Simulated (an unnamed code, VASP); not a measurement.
# GaAs: VASP beside the unnamed code

```
Ga As
1.0
     0.00000    2.82275    2.82275
     2.82275    0.00000    2.82275
     2.82275    2.82275    0.00000
Ga As
1 1
Direct
  0.00000 0.00000 0.00000
  0.75000 0.75000 0.75000
```

Alike in both runs: functional r2SCAN; dispersion rVV10; k mesh 10 × 10 × 10; occupations gaussian, width 0.02 eV; no spin polarisation.

The unnamed code relaxed the structure, and its values are those at the end. VASP's run is a single point on that final structure, the one shown.

```csv
,VASP,unnamed code
version,VASP 6.6.1,unnamed code
potentials or method,"VASP PAW PBE potentials, release 64 (Ga_d, As)","scalar-relativistic, plane waves, PAW"
plane-wave cutoff (eV),550,500
valence electrons in the cell,18,28
```

The unnamed code gave:

- gap on the k mesh at the Fermi level (eV): 1.04
- least direct gap on the mesh (eV): 1.04
- pressure (GPa): 0.0

**Question.** Estimate VASP's values.

**Answer.** gap on the k mesh at the Fermi level (eV): 1.02; least direct gap on the mesh (eV): 1.02; pressure (GPa): 0.2.

VASP's potentials were made for PBE, not for r2SCAN. VASP's potentials hold 18 valence electrons a cell and the unnamed code's 28, so a difference there can come from the potentials and not from the codes.

How long it took:

- unnamed code: 47 s of wall time on 2 threads of an Intel Xeon Platinum 8259CL (Skylake/Cascade Lake), started by `dft run input.yaml --threads 2 --pin off --max-ram 5120MiB --backend cpu --events-out ev --progress --plain --runs-dir out`.

Each run was timed once on a host shared with other jobs, which can slow it. The unnamed code's time covers its whole relaxation, of 5 steps. The unnamed code was a development build.
